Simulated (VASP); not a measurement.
Here is a VASP 6.6.1 calculation.

Contents of INCAR:

```
SYSTEM = H18CO9
ALGO = Normal
EDIFF = 1E-6
ENCUT = 520
GGA = PE
GGA_COMPAT = .FALSE.
ISIF = 2
ISMEAR = -1
LASPH = .TRUE.
LCHARG = .TRUE.
LELF = .TRUE.
LREAL = .FALSE.
LVHAR = .TRUE.
LWAVE = .FALSE.
NBANDS = 58
NELM = 120
PREC = Accurate
SIGMA = 0.02
```

The input KPOINTS:

```
k-points
0
G
  1 1 1
  0 0 0
```

Contents of POSCAR:

```
H18CO9
1.0
    6.7017590000      0.0000000000      0.0000000000
    0.0000000000      6.7017590000      0.0000000000
    0.0000000000      0.0000000000      6.7017590000
O H C
9 18 1
Direct
    0.4130706580      0.8697418096      0.6676008493
    0.5022561987      0.3960154342      0.3026369644
    0.5784899159      0.6648702229     -0.0066848122
    0.7016068468      0.4122201350      0.6864466478
    0.7785866367     -0.0013280096      0.5317111523
    1.0077354318      0.6626618474      0.5142232062
   -0.0242622870      0.4969441605      0.1572124572
    0.7424468710      0.0781436635      0.1454991145
    0.2301783756      0.1100457358      1.0454419504
    0.5326362825      0.8679959993      0.5845927912
    0.3088741329      0.7797803532      0.6052440859
    0.3609947776      0.3921507771      0.3235866882
    0.5611511843      0.3970151717      0.4428688050
    0.5083590741      0.5950974960      0.1057632780
    0.4699363257      0.7420290703     -0.0833214086
    0.7386269784      0.2782105414      0.7235264652
    0.6544102824      0.4863051626      0.8002973548
    0.7556672808      0.0450329533      0.3921209342
    0.8910944127     -0.1037638029      0.5264289569
    0.9882032463      0.5774603354      0.3843468558
    0.9373210824      0.5725213336      0.6029461817
    0.0017607318      0.6213741795      0.0845449680
    0.0864250714      0.4111905546      0.1088669408
    0.6437712845     -0.0262319191      0.1193716456
    0.6670785983      0.1936208091      0.1975153090
    0.1558247618      0.0677284874      0.7430138864
    0.1381577583     -0.1406645628      0.9189676919
    0.1802959492      0.0187115054      0.9029271270
```

Potentials or basis: VASP PAW PBE potentials, release 64 (O, H, C).

Launch:

```bash
$ cat potpaw_PBE.64/O/POTCAR potpaw_PBE.64/H/POTCAR potpaw_PBE.64/C/POTCAR > POTCAR
$ mpirun -np 1 vasp_gam > vasp.out
```

**Question.** What does it give for the largest force?

**Answer.** 3.583 eV/Å.

**Question.** Predict the pressure.

**Answer.** 0.0 GPa.

Stress tensor (GPa, compression positive):
```
-0.65  0.15 -0.87
 0.15 -0.03  0.10
-0.87  0.10  0.76
```

Caveat: the k points lie up to 0.94 Å⁻¹ apart, too coarse for converged energies, forces and pressures; the atoms stand as in a frame of molecular dynamics.

The PBE single point behind this (28 atoms in its input) needed 41 s (wall time) on one MPI rank of Intel Xeon 8481C. The host was shared with other jobs.
